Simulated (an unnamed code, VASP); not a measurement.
# One calculation of Co, two programs

```
CELL_PARAMETERS angstrom
2.42711 0.00000 0.00000
-1.21355 2.10194 0.00000
0.00000 0.00000 3.91975
ATOMIC_POSITIONS crystal
Co 0.66667 0.33333 0.25000
Co 0.33333 0.66667 0.75000
```

Alike in both runs: functional LDA; k mesh 14 × 14 × 8; collinear spin.

The unnamed code relaxed the structure, and its values are those at the end. VASP's run is a single point on that final structure, the one shown.

```csv
,VASP,unnamed code
version,VASP 6.6.1,unnamed code
potentials or method,"VASP PAW LDA potentials, release 64 (Co), cutoff 520 eV","plane waves, PAW"
occupations,"fermi-dirac, width 0.1 eV",fermi-dirac
valence electrons in the cell,18,34
```

|  | VASP | unnamed code | unnamed code less VASP |
| --- | --- | --- | --- |
| pressure (GPa) | -1.4 | 0.0 | +1.38 |
| net moment per atom (μB) | 1.43 | 1.47 | +0.042 |
| size of the moment on the site where the two differ most (μB) | 1.43 | 1.52 | +0.092 |

LDA's correlation is that of Perdew and Zunger in VASP and of Perdew and Wang (1992) in the unnamed code. Site moments also hang on the region over which each program counts them. VASP's potentials hold 18 valence electrons a cell and the unnamed code's 34, so a difference there can come from the potentials and not from the codes.
